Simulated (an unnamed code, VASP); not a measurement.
Two plane-wave programs on GaMo

```xyz
4
Lattice="3.2982 0.0000 0.0000 0.0000 3.2982 0.0000 0.0000 0.0000 5.7183" Properties=species:S:1:pos:R:3 pbc="T T T"
Ga    0.0000    1.6491    3.5575
Ga    1.6491    0.0000    2.1608
Mo    1.6491    0.0000    5.0519
Mo    0.0000    1.6491    0.6665
```

Alike in both runs: functional PBE; k mesh 12 × 12 × 6; occupations gaussian, width 0.1 eV; no spin polarisation.

The unnamed code relaxed the structure, and its values are those at the end. VASP's run is a single point on that final structure, the one shown.

```csv
,VASP,unnamed code
version,VASP 6.6.1,unnamed code
potentials or method,"VASP PAW PBE potentials, release 64 (Ga_d, Mo_sv)","scalar-relativistic, plane waves, PAW"
plane-wave cutoff (eV),520,420
valence electrons in the cell,54,54
```

The unnamed code gave:

```
gap on the k mesh at the Fermi level (eV) : none
pressure (GPa)                            : 0.0
rms of the force components (eV/Å)        : 0.001
```

Question: Estimate VASP's values.

Answer: gap on the k mesh at the Fermi level (eV): none; pressure (GPa): 0.4; rms of the force components (eV/Å): 0.005.

A gap of «none» marks a metal or a gap that the smearing closes.

Run times:

- unnamed code: 152 s of wall time on 1 thread of an Intel Xeon at 2.5 GHz (Skylake/Cascade Lake), started by `dft run input.yaml --threads 1 --pin off --max-ram 2560MiB --backend cpu --events-out ev --progress --plain --runs-dir out`.

Each run was timed once on a shared host, so it is rough. The unnamed code's time covers its whole relaxation, of 6 steps. The unnamed code was a development build.
